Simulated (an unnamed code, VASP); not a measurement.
## GaSb3: VASP beside the unnamed code

```
Sb Ga
1.0
     0.00000    3.69384    3.80521
     3.69384    0.00000    3.80521
     3.69384    3.69384    0.00000
Sb Ga
3 1
Direct
  0.50000 0.50000 0.50000
  0.75000 0.75000 0.75000
  0.25000 0.25000 0.25000
  0.00000 0.00000 0.00000
```

Change from the starting cell: strain_z_fixed_volume = 0.02.

Alike in both runs: functional PBEsol; k mesh 6 × 6 × 6; occupations fermi-dirac, width 0.05 eV; no spin polarisation.

```csv
,VASP,unnamed code
version,VASP 6.6.1,unnamed code
potentials or method,"VASP PAW PBE potentials, release 64 (Sb, Ga_d), cutoff 500 eV","all-electron LAPW, scalar-relativistic"
task,single point,band structure
```

|  | VASP | unnamed code | unnamed code less VASP |
| --- | --- | --- | --- |
| gap on the k mesh at the Fermi level (eV) | none | none | - |
| pressure (GPa) | -3.4 | -3.4 | +0.04 |
| traceless stress, the component that is largest in VASP (GPa) | 0.31 | 0.31 | +0.001 |

VASP's potentials were made for PBE, not for PBEsol. A gap of «none» marks a metal or a gap that the smearing closes. The unnamed code ran all-electron here, and VASP with PAW potentials.

Spin-orbit coupling is off throughout.

Run times:

- unnamed code: 20 s of wall time on 2 threads of an Arm Neoverse V2, started by `dft run input.yaml --threads 2 --pin off --max-ram 8192MiB --backend cpu --events-out ev --progress --plain --runs-dir out`.

Each run was timed once on a shared host, so it is rough. A time includes anything else that the run computed. The unnamed code was a development build. These times show the scale of the cost.
